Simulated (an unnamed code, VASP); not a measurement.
WSe2 in VASP and in the unnamed code

File INCAR:

```
SYSTEM = WSe2
  ALGO = Normal
  EDIFF = 1E-6
  ENCUT = 520
  GGA = PE
  ISIF = 2
  ISMEAR = 0
  LASPH = .True.
  LCHARG = .True.
  LELF = .True.
  LREAL = .False.
  LVHAR = .True.
  LWAVE = .False.
  NBANDS = 35
  NELM = 100
  PREC = Accurate
  SIGMA = 0.05
```

Contents of KPOINTS:

```
k-points
0
Gamma
  12 12 2
  0 0 0
```

POSCAR

```
WSe2
1.0
    3.2899984505      0.0000000000      0.0000000000
   -1.6449992252      2.8492222365      0.0000000000
    0.0000000000      0.0000000000     12.9700000000
W Se
2 4
Direct
    0.3372178186      0.6601644017      0.2543194314
    0.6572163416      0.3377361376      0.7472475234
    0.3477955300      0.6830256180      0.6244043106
    0.6594705195      0.3285166216      0.1220357321
    0.3244594486      0.6565377189      0.8743591804
    0.6738403417      0.3340195021      0.3776338221
```

Input for the unnamed code:

```yaml
crystal:
  lattice:
    - [3.2899984505, 0.0, 0.0]
    - [-1.6449992252, 2.8492222365, 0.0]
    - [0.0, 0.0, 12.97]
  atoms:
    - { symbol: W, position: [0.3372178186, 0.6601644017, 0.2543194314] }
    - { symbol: W, position: [0.6572163416, 0.3377361376, 0.7472475234] }
    - { symbol: Se, position: [0.34779553, 0.683025618, 0.6244043106] }
    - { symbol: Se, position: [0.6594705195, 0.3285166216, 0.1220357321] }
    - { symbol: Se, position: [0.3244594486, 0.6565377189, 0.8743591804] }
    - { symbol: Se, position: [0.6738403417, 0.3340195021, 0.3776338221] }
basis:
  ecutwfc: 420
kpoints:
  mp_grid: { grid: [12, 12, 2] }
hamiltonian:
  xc: pbe
scf:
  occupations: { method: gaussian, width: 0.05 }
output:
  forces: true
  stress: true
  eigenvalues: true
```

Change from the starting cell: all atoms moved at random (sigma 0.03 Å a component).

Alike in both runs: task single point; functional PBE; k mesh 12 × 12 × 2; occupations gaussian, width 0.05 eV; no spin polarisation.

|  | VASP | unnamed code |
| --- | --- | --- |
| version | VASP 6.6.1 | unnamed code |
| potentials or method | VASP PAW PBE potentials, release 64 (W_sv, Se) | scalar-relativistic, plane waves, PAW |
| plane-wave cutoff (eV) | 520 | 420 |
| valence electrons in the cell | 52 | 92 |

The unnamed code gave:

* gap on the k mesh at the Fermi level (eV): 0.90
* least direct gap on the mesh (eV): 1.39
* pressure (GPa): 7.1
* traceless stress, the component that is largest in VASP (GPa): 2.77
* rms of the force components (eV/Å): 0.796

Question: What did VASP give for the same quantities?

Answer: gap on the k mesh at the Fermi level (eV): 0.89; least direct gap on the mesh (eV): 1.38; pressure (GPa): 7.5; traceless stress, the component that is largest in VASP (GPa): 2.86; rms of the force components (eV/Å): 0.813.

Atom by atom the forces differ by 0.026 eV/Å (rms over components). VASP's potentials hold 52 valence electrons a cell and the unnamed code's 92, so a difference there can come from the potentials and not from the codes.

Spin-orbit coupling is off throughout.

Run times:

|  | VASP | unnamed code |
| --- | --- | --- |
| wall time | not given | 55 s |
| run on | 1 core | 2 threads |
| processor | Intel Xeon 6975P-C (Granite Rapids) | Arm Neoverse V1 |
| launch command | `mpirun -np 1 vasp_std > vasp.out` | `dft run input.yaml --threads 2 --pin off --max-ram 5120MiB --backend cpu --events-out ev --progress --plain --runs-dir out` |

Each time is that of a single run on a host shared with other jobs, which can slow it. A time includes anything else that the run computed. The unnamed code was a development build. These times show the scale of the cost.
